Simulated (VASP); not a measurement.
Write the native input for VASP 6.6.1 that does the following.

- Task: electric field gradients
- Functional: PBEsol
- Potentials or basis: VASP PAW PBE potentials, release 64 (Al, As)
- Cutoff: 400 eV
- k mesh: 11 × 11 × 11
- Occupations: fermi-dirac, width 0.05 eV
- Spin: no spin polarisation
- Dipole correction: no
- Further INCAR settings: ALGO = Normal; EDIFF = 1e-08; NBANDS = 11

The structure of AlAs lies in POSCAR:

```
AlAs
1.0
    0.0000000000      2.8114034545      2.8114034545
    2.8114034545      0.0000000000      2.8114034545
    2.8114034545      2.8114034545      0.0000000000
Al As
1 1
Direct
    0.0000000000      0.0000000000      0.0000000000
    0.7500000000      0.7500000000      0.7500000000
```

One way to write it, as run:

INCAR

```
PREC = Accurate ; ENCUT = 400
EDIFF = 1E-8 ; ISMEAR = -1
SIGMA = 0.05 ; LREAL = F
LASPH = T ; NELM = 120
ALGO = Normal ; ISIF = 2
LWAVE = F ; LCHARG = F
GGA = PS ; LEFG = T
NBANDS = 11 ; GGA_COMPAT = F
```

KPOINTS

```
regular mesh
0
Gamma
  11 11 11
```

Potentials or basis: VASP PAW PBE potentials, release 64 (Al, As).

Command:

```bash
$ cat potpaw_PBE.64/Al/POTCAR potpaw_PBE.64/As/POTCAR > POTCAR
$ mpirun -np 1 vasp_std > vasp.out
```

It gave:

The pressure is 2.4 GPa and the band gap on the k mesh is 1.33 eV (least direct gap 2.14 eV). The largest electric field gradient by atom is under 0.05 V/Å² on every atom.

Caveat: the PAW data sets were made with another functional, which shifts forces and pressure a little; an odd mesh through Γ misses points on the zone boundary, where band edges can lie.

It took 20 s on 1 thread of AMD EPYC 7R43 64-Core Processor (Zen 3), with other jobs on the host, peak memory 0.13 GiB.
